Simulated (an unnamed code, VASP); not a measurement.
## AsAu: VASP beside the unnamed code

File INCAR:

```
ALGO = Normal ; EDIFF = 1E-6
ENCUT = 520 ; GGA = PS
ISIF = 2 ; ISMEAR = 0
LASPH = T ; LCHARG = F
LREAL = F ; LWAVE = F
NBANDS = 15 ; NELM = 100
PREC = Accurate ; SIGMA = 0.05
```

File KPOINTS:

```
k-points
0
Gamma
  10 10 10
```

The input POSCAR:

```
AsAu
1.0
    0.0000000000      2.9114682825      2.9114682825
    2.8684416576      0.0430266249      2.8684416576
    2.8684416576      2.8684416576      0.0430266249
Au As
1 1
Direct
    0.0000000000      0.0000000000      0.0000000000
    0.2500000000      0.2500000000      0.2500000000
```

Input for the unnamed code:

```yaml
crystal:
  lattice:
    - [0.0, 2.9114682825, 2.9114682825]
    - [2.8684416576, 0.0430266249, 2.8684416576]
    - [2.8684416576, 2.8684416576, 0.0430266249]
  atoms:
    - { symbol: Au, position: [0.0, 0.0, 0.0] }
    - { symbol: As, position: [0.25, 0.25, 0.25] }
basis:
  ecutwfc: 420
  ecutrho_ratio: 4
kpoints:
  mp_grid: { grid: [10, 10, 10] }
hamiltonian:
  xc: pbesol
scf:
  occupations: { method: gaussian, width: 0.05 }
output:
  forces: true
  stress: true
  eigenvalues: true
```

Change from the starting cell: strain e4 = +0.03, atoms carried along.

Alike in both runs: task single point; functional PBEsol; k mesh 10 × 10 × 10; occupations gaussian, width 0.05 eV; no spin polarisation.

|  | VASP | unnamed code |
| --- | --- | --- |
| version | VASP 6.6.1 | unnamed code |
| potentials or method | VASP PAW PBE potentials, release 64 (Au, As), cutoff 520 eV | scalar-relativistic, plane waves, PAW |
| valence electrons in the cell | 16 | 34 |

```tsv
	VASP	unnamed code	unnamed code less VASP
gap on the k mesh at the Fermi level (eV)	none	none	-
pressure (GPa)	0.1	0.1	-0.03
traceless stress, the component that is largest in VASP (GPa)	-1.61	-1.59	+0.018
rms of the force components (eV/Å)	0.177	0.175	-0.0020
```

VASP's potentials were made for PBE, not for PBEsol. Atom by atom the forces differ by 0.002 eV/Å (rms over components). A gap of «none» marks a metal or a gap that the smearing closes. VASP's potentials hold 16 valence electrons a cell and the unnamed code's 34, so a difference there can come from the potentials and not from the codes.

Neither program's run includes spin-orbit coupling.
